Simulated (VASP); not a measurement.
# Si (I4/mmm) in VASP: further runs

The runs below take Si through single point, with PBEsol.

Everything below comes from runs of VASP 6.6.1. Logs are shortened: lines on timing, memory, paths and dates and some standing lists are left out, and cuts for length are marked.

## (1) The cell of the first run

Symmetry: I4/mmm, No. 139, tetragonal system. The conventional cell has a = 6.978 Å, b = 6.978 Å, c = 3.572 Å, α = 90.00°, β = 90.00°, γ = 90.00°. Si (site symmetry m2m) has 4 Si at 2.27 to 2.49 Å within 3.0 Å.

## (2) Single point, PBEsol (21.74 Å³/atom)

File INCAR:

```
  ALGO = Normal
  EDIFF = 1E-6
  ENCUT = 520
  GGA = PS
  ISIF = 2
  ISMEAR = 0
  LASPH = T
  LCHARG = F
  LREAL = F
  LWAVE = F
  NBANDS = 16
  NELM = 80
  PREC = Accurate
  SIGMA = 0.03
```

File KPOINTS:

```
k-points
0
Gamma
  12 12 12
```

File POSCAR:

```
Si
1.0
   -3.4889771793      3.4889771793      1.7860074181
    3.4889771793     -3.4889771793      1.7860074181
    3.4889771793      3.4889771793     -1.7860074181
Si
4
Direct
    0.1787304307      0.1787304307      0.3574608614
    0.8212695693      0.8212695693      0.6425391386
    0.1787304307      0.8212695693      0.0000000000
    0.8212695693      0.1787304307      0.0000000000
```

Potentials or basis: VASP PAW PBE potentials, release 64 (Si).

The run is started by

```sh
cat potpaw_PBE.64/Si/POTCAR > POTCAR
mpirun -np 1 vasp_std > vasp.out
```

OUTCAR:

```text
EDIFF = 1E-6
   ENCUT = 520
   GGA = PS
   ISIF = 2
   ISMEAR = 0
   LASPH = T
   LREAL = F
   NELM = 80
   PREC = Accurate

 ion  position               nearest neighbor table
   1  0.179  0.179  0.357-   2 2.27   2 2.27   3 2.49   4 2.49
   2  0.821  0.821  0.643-   1 2.27   1 2.27   4 2.49   3 2.49
   3  0.179  0.821  0.000-   4 2.27   4 2.27   2 2.49   1 2.49
   4  0.821  0.179  0.000-   3 2.27   3 2.27   2 2.49   1 2.49

  LATTYP: Found a body centered tetragonal cell.
 ALAT       =     6.9779543586
 C/A-ratio  =     0.5119000000

  Lattice vectors:

 A1 = (  -3.4889771793,   3.4889771793,   1.7860074181)
 A2 = (   3.4889771793,  -3.4889771793,   1.7860074181)
 A3 = (   3.4889771793,   3.4889771793,  -1.7860074181)

Analysis of symmetry for initial positions (statically):
=====================================================================
 Subroutine PRICEL returns:
 Original cell was already a primitive cell.

 Routine SETGRP: Setting up the symmetry group for a
 body centered tetragonal supercell.

 Subroutine GETGRP returns: Found 16 space group operations
 (whereof 16 operations were pure point group operations)
 out of a pool of 16 trial point group operations.

The static configuration has the point symmetry D_4h.

Analysis of symmetry for dynamics (positions and initial velocities):
=====================================================================
 Subroutine PRICEL returns:
 Original cell was already a primitive cell.

 Routine SETGRP: Setting up the symmetry group for a
 body centered tetragonal supercell.

 Subroutine GETGRP returns: Found 16 space group operations
 (whereof 16 operations were pure point group operations)
 out of a pool of 16 trial point group operations.

The dynamic configuration has the point symmetry D_4h.

 Subroutine INISYM returns: Found 16 space group operations
 (whereof 16 operations are pure point group operations),
 and found     1 'primitive' translations

----------------------------------------------------------------------------------------

                                     Primitive cell

  volume of cell :      86.9640

  direct lattice vectors                    reciprocal lattice vectors
    -3.488977179  3.488977179  1.786007418     0.000000000  0.143308475  0.279954044
     3.488977179 -3.488977179  1.786007418     0.143308475  0.000000000  0.279954044
     3.488977179  3.488977179 -1.786007418     0.143308475  0.143308475  0.000000000

  length of vectors
     5.247451383  5.247451383  5.247451383     0.314502124  0.314502124  0.202668789

  position of ions in fractional coordinates (direct lattice)
     0.178730431  0.178730431  0.357460861
     0.821269569  0.821269569  0.642539139
     0.178730431  0.821269569  0.000000000
     0.821269569  0.178730431  0.000000000

  ion indices of the primitive-cell ions
   primitive index   ion index
                 1           1
                 2           2
                 3           3
                 4           4

----------------------------------------------------------------------------------------

 KPOINTS: k-points

Automatic generation of k-mesh.
 Grid dimensions read from file:
 generate k-points for:   12   12   12

 Generating k-lattice:

  Cartesian coordinates                     Fractional coordinates (reciprocal lattice)
     0.000000000  0.011942373  0.023329504     0.083333333  0.000000000 -0.000000000
     0.011942373  0.000000000  0.023329504     0.000000000  0.083333333 -0.000000000
     0.011942373  0.011942373  0.000000000     0.000000000  0.000000000  0.083333333

  Length of vectors
     0.026208510  0.026208510  0.016889066

  Shift w.r.t. Gamma in fractional coordinates (k-lattice)
     0.000000000  0.000000000  0.000000000

 Subroutine IBZKPT returns following result:
 ===========================================

 Found    163 irreducible k-points:

 Following reciprocal coordinates:
            Coordinates               Weight
  0.000000  0.000000  0.000000      1.000000
  0.083333  0.000000  0.000000      8.000000
  0.166667 -0.000000  0.000000      8.000000
  0.250000  0.000000  0.000000      8.000000
  0.333333  0.000000  0.000000      8.000000
  0.416667 -0.000000  0.000000      8.000000
[... 16 lines left out ...]
  0.500000  0.166667  0.000000     16.000000
 -0.416667  0.166667  0.000000     16.000000
 [... further k-points ...]
   k-points           NKPTS =    163   k-points in BZ     NKDIM =    163   number of bands    NBANDS=     16
   number of dos      NEDOS =    301   number of ions     NIONS =      4
   total plane-waves  NPLWV =  64000
   dimension x,y,z NGX =    40 NGY =   40 NGZ =   40
   dimension x,y,z NGXF=    80 NGYF=   80 NGZF=   80
   ions per type =               4
   NGX,Y,Z   is equivalent  to a cutoff of  12.67, 12.67, 12.67 a.u.
   NGXF,Y,Z  is equivalent  to a cutoff of  25.35, 25.35, 25.35 a.u.
 SYSTEM =  unknown system
   PREC   = accura    normal or accurate (medium, high low for compatibility)
   ISTART =      0    job   : 0-new  1-cont  2-samecut
   ICHARG =      2    charge: 1-file 2-atom 10-const
   ISPIN  =      1    spin polarized calculation?
   LNONCOLLINEAR =      F non collinear calculations
   LSORBIT =      F    spin-orbit coupling
   LASPH  =      T    aspherical Exc in radial PAW
   ENCUT  =  520.0 eV  38.22 Ry    6.18 a.u.   9.76  9.76  9.76*2*pi/ulx,y,z
   NELM   =     80;   NELMIN=  2; NELMDL= -5     # of ELM steps
   EDIFF  = 0.1E-05   stopping-criterion for ELM
   LREAL  =      F    real-space projection
   EDIFFG = 0.1E-04   stopping-criterion for IOM
   NSW    =      0    number of steps for IOM
   IBRION =     -1    ionic relax: 0-MD 1-quasi-New 2-CG
   NFREE  =      0    steps in history (QN), initial steepest desc. (CG)
   ISIF   =      2    stress and relaxation
   ISYM   =      2    0-nonsym 1-usesym 2-fastsym
   POTIM  = 0.5000    time-step for ionic-motion
   TEBEG  =    0.0;   TEEND  =   0.0 temperature during run
   PSTRESS=    0.0 pullay stress
   NELECT =      16.0000    total number of electrons
   NUPDOWN=      -1.0000    fix difference up-down
   EMIN   =  10.00;   EMAX   =-10.00  energy-range for DOS
   EFERMI =   0.00;   METHOD = LEGACY
   ISMEAR =     0;   SIGMA  =   0.03  broadening in eV -4-tet -1-fermi 0-gaus
   EFERMI_NEDOS =   21; number of points for ismear=-14 and -15
   IALGO  =     38    algorithm
   IMIX   =      4    mixing-type and parameters
     AMIX     =   0.40;   BMIX     =  1.00
     AMIX_MAG =   1.60;   BMIX_MAG =  1.00
  volume/ion in A,a.u.               =      21.74       146.72
  Fermi-wavevector in a.u.,A,eV,Ry     =   0.931111  1.759545 11.795822  0.866968
  Thomas-Fermi vector in A             =   2.057570
   LORBIT       =      0    0 simple, 1 ext, 2 COOP (PROOUT), +10 PAW based schemes
   GGA     = PS    functional components
   LHFCALC =     F    Hartree Fock is set to
   AEXX    =    0.0000 exact exchange contribution
   IVDW    =     0    specifies the selected vdW correction
   LEPSILON=     F    determine dielectric tensor
   LRPA    =     F    only Hartree local field effects (RPA)
 non-spin polarized calculation
 Gauss-broadening in eV      SIGMA  =   0.03
  energy-cutoff  :      520.00
  volume of cell :       86.96
 maximum number of plane-waves:      2360
   NGX = 19   NGY = 19   NGZ = 19

 number of electron      16.0000000 magnetization

 Free energy of the ion-electron system (eV)
  ---------------------------------------------------
  ext. energy  EPLUGINS =         0.00000000
  ---------------------------------------------------
  free energy    TOTEN  =       -22.09180605 eV

  energy without entropy =      -22.09172866  energy(sigma->0) =      -22.09176735

 E-fermi :   5.2452     XC(G=0):  -9.1419

 val. band max:        5.2270293418   @ k =   0.2500   0.2500   0.1667
 cond. band min:       5.2678474902   @ k =  -0.4167   0.4167   0.4167
 fundamental gap:      0.0408181484
 Fermi energy:         5.2451579378

 k-point     1 :       0.0000    0.0000    0.0000
  band No.  band energies     occupation
      1      -6.7597      2.00000
      2      -3.4299      2.00000
      3      -0.4410      2.00000
      4      -0.4410      2.00000
      5       1.4411      2.00000
      6       4.4052      2.00000
[... 8 lines left out ...]
     15      11.8208      0.00000
     16      12.2369      0.00000

 k-point     2 :       0.0833    0.0000    0.0000
  band No.  band energies     occupation
      1      -6.6717      2.00000
      2      -3.4055      2.00000
      3      -0.4905      2.00000
      4      -0.3226      2.00000
      5       1.5233      2.00000
      6       3.8168      2.00000
[... 8 lines left out ...]
     15      11.0882      0.00000
     16      12.8464      0.00000

 k-point     3 :       0.1667   -0.0000    0.0000
  band No.  band energies     occupation
      1      -6.4096      2.00000
      2      -3.3191      2.00000
      3      -0.6381      2.00000
      4      -0.0268      2.00000
      5       1.7065      2.00000
      6       2.6884      2.00000
[... 8 lines left out ...]
     15      10.4850      0.00000
     16      12.3262      0.00000

 k-point     4 :       0.2500    0.0000    0.0000
  band No.  band energies     occupation
      1      -5.9810      2.00000
      2      -3.1440      2.00000
      3      -0.9464      2.00000
      4       0.1681      2.00000
      5       1.6464      2.00000
      6       1.8679      2.00000
[... 8 lines left out ...]
     15      11.9105      0.00000
     16      12.2997      0.00000
[... 324 lines left out ...]
 k-point    22 :       0.4167    0.1667    0.0000
  band No.  band energies     occupation
      1      -4.4228      2.00000
      2      -3.0728      2.00000
      3      -2.4884      2.00000
      4      -0.6712      2.00000
      5       0.6646      2.00000
      6       2.4371      2.00000
[... 8 lines left out ...]
     15      11.3229      0.00000
     16      12.3888      0.00000

 k-point    23 :       0.5000    0.1667    0.0000
  band No.  band energies     occupation
      1      -5.0483      2.00000
      2      -3.4753      2.00000
      3      -1.8491      2.00000
      4       0.0367      2.00000
      5       0.8128      2.00000
      6       2.3437      2.00000
[... 8 lines left out ...]
     15      11.2488      0.00000
     16      12.4062      0.00000

 k-point    24 :      -0.4167    0.1667    0.0000
  band No.  band energies     occupation
      1      -5.6619      2.00000
      2      -3.7678      2.00000
      3      -1.2811      2.00000
      4       0.5612      2.00000
      5       1.4120      2.00000
      6       2.2830      2.00000
[... 8 lines left out ...]
     15      11.5302      0.00000
     16      12.2962      0.00000

 [... further k-points ...]

------------------------ aborting loop because EDIFF is reached ----------------------------------------

  FORCE on cell =-STRESS in cart. coord.  units (eV):
  Direction    XX          YY          ZZ          XY          YZ          ZX
  --------------------------------------------------------------------------------------
  -------------------------------------------------------------------------------------
  Total       -3.9361693     -3.9361693      7.0372975      0.0000000      0.0000000      0.0000000
  in kB      -72.5178378    -72.5178378    129.6513337      0.0000000      0.0000000      0.0000000
  external PRESSURE =      -5.1281140 kB  Pullay stress =       0.0000000 kB

 VOLUME and BASIS-vectors are now :
 -----------------------------------------------------------------------------
  energy-cutoff  :      520.00
  volume of cell :       86.96
      direct lattice vectors                 reciprocal lattice vectors
    -3.488977179  3.488977179  1.786007418     0.000000000  0.143308475  0.279954044
     3.488977179 -3.488977179  1.786007418     0.143308475  0.000000000  0.279954044
     3.488977179  3.488977179 -1.786007418     0.143308475  0.143308475  0.000000000

 POSITION                                       TOTAL-FORCE (eV/Angst)
 -----------------------------------------------------------------------------------
      1.24717      1.24717      0.00000        -0.853313     -0.853313      0.000000
      2.24180      2.24180      1.78601         0.853313      0.853313     -0.000000
      2.24180     -2.24180      1.78601         0.853313     -0.853313     -0.000000
     -2.24180      2.24180      1.78601        -0.853313      0.853313     -0.000000
 -----------------------------------------------------------------------------------
    total drift:                               -0.000000     -0.000000      0.000000

  FREE ENERGIE OF THE ION-ELECTRON SYSTEM (eV)
  ---------------------------------------------------
  free  energy   TOTEN  =       -22.0918060516 eV

  energy  without entropy=      -22.0917286552  energy(sigma->0) =      -22.09176735
```

Run time: 5.1 min. Hardware: 1 thread of Intel Xeon 8259CL, shared host; peak memory 0.34 GiB.

Results:

| Quantity | Value |
| --- | --- |
| Free energy | -22.0918 eV |
| Pressure | -0.5 GPa |
| Largest force | 1.207 eV/Å |
| Band gap on the k mesh | zero (bands 8 and 9 overlap by 0.37 eV) |

Forces on the atoms (eV/Å):
```
Si  -0.853 -0.853  0.000
Si   0.853  0.853  0.000
Si   0.853 -0.853  0.000
Si  -0.853  0.853  0.000
```

Stress tensor (GPa, compression positive):
```
-7.25  0.00  0.00
 0.00 -7.25  0.00
 0.00  0.00 12.97
```

Caveat: the stress differs along the axes, from -7 to 13 GPa; semilocal functionals underestimate gaps, and a narrow one can read as zero; the PAW data sets were made with another functional, which shifts forces and pressure a little.

(Continued in part 2 of 2.)

The gap in the log of VASP goes by the Fermi energy; the results here count the filled bands.